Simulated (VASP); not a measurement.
# LiGa: single point with LDA

LiGa:

```
Li Ga
1.0
     0.00000    3.08450    3.08450
     3.08450    0.00000    3.08450
     3.08450    3.08450    0.00000
Li Ga
2 2
Direct
  0.49838 0.50162 0.50162
  0.75000 0.75000 0.75000
  0.00000 0.00000 0.00000
  0.25000 0.25000 0.25000
```

| Quantity | Value |
| --- | --- |
| Program | VASP 6.6.1 |
| Task | single point |
| Functional | LDA |
| Potentials or basis | VASP PAW LDA potentials, release 64 (Li_sv, Ga_d) |
| Cutoff | 520 eV |
| k mesh | 7 × 7 × 7 |
| Occupations | gaussian, width 0.1 eV |
| Spin | no spin polarisation |
| Dipole correction | no |
| Further INCAR settings | ALGO = Normal; EDIFF = 1e-07; NBANDS = 24 |

```yaml
Largest_force: 0.021 eV/Å
Band_gap_on_the_k_mesh: zero (bands 16 and 17 overlap by 0.57 eV)
```

Forces on the atoms (eV/Å):
```
Li  -0.021  0.000  0.000
Li   0.009  0.000  0.000
Ga   0.001  0.000  0.000
Ga   0.011  0.000  0.000
```

Levels at points of the mesh, in eV from the Fermi level:
```tsv
k point	band 13	band 14	band 15	band 16	band 17	band 18	band 19	band 20
(0.00, 0.00, 0.00)	-10.53	0.49	0.49	0.49	0.50	1.00	1.01	1.02
```

Run time: 70 s on 1 thread of AMD EPYC 7R13 Processor (Zen 3) (shared host), peak memory 0.17 GiB.
